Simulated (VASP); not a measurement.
Input of a VASP 6.6.1 run:

INCAR

```
PREC = Accurate ; ENCUT = 520
EDIFF = 1E-7 ; ISMEAR = 0
SIGMA = 0.05 ; LREAL = False
LASPH = True ; NELM = 150
ALGO = Normal ; ISIF = 2
LWAVE = False ; LCHARG = True
LMAXMIX = 4 ; LDAU = True
LDAUTYPE = 2 ; LDAUL = 2 -1
LDAUU = 4 0 ; LDAUJ = 0 0
LDAUPRINT = 1 ; LELF = True
LVHAR = True ; NBANDS = 36
```

The input KPOINTS:

```
Automatic mesh
0
Gamma
  4 4 6
```

The input POSCAR:

```
MnF2
1.0
    4.8733996600      0.0000000000      0.0000000000
    0.0000000000      4.8733996600      0.0000000000
    0.0000000000      0.0000000000      3.3098997700
Mn F
2 4
Direct
    0.0000000000      0.0000000000      0.0000000000
    0.5000000000      0.5000000000      0.5000000000
    0.3050000000      0.3050000000      0.0000000000
    0.1950000000      0.8050000000      0.5000000000
    0.6950000000      0.6950000000      0.0000000000
    0.8050000000      0.1950000000      0.5000000000
```

Potentials or basis: VASP PAW LDA potentials, release 64 (Mn_pv, F).

The run is started by

```bash
$ cat potpaw_LDA.64/Mn_pv/POTCAR potpaw_LDA.64/F/POTCAR > POTCAR
$ mpirun -np 1 vasp_std > vasp.out
```

Problem. Predict the pressure.

Solution. -21.6 GPa.

Problem. Estimate the largest force.

Solution. 0.161 eV/Å.

Problem. Predict the band gap on the k mesh.

Solution. Zero (bands 27 and 28 overlap by 0.27 eV).

Forces on the atoms (eV/Å):
```
Mn   0.000  0.000  0.000
Mn   0.000  0.000  0.000
F    0.114  0.114  0.000
F   -0.114  0.114  0.000
F   -0.114 -0.114  0.000
F    0.114 -0.114  0.000
```

Caveat: the cell stands under tension; the run has no spin polarisation; U without spin polarisation on a metal has little footing. Spin polarisation is off, so any magnetic state and its effect on volume and gap are missing.

The LDA+U single point behind this (6 atoms in its input) took 59 s of wall time on one MPI rank of Intel Xeon Platinum 8488C (Sapphire Rapids). The host was shared with other jobs.
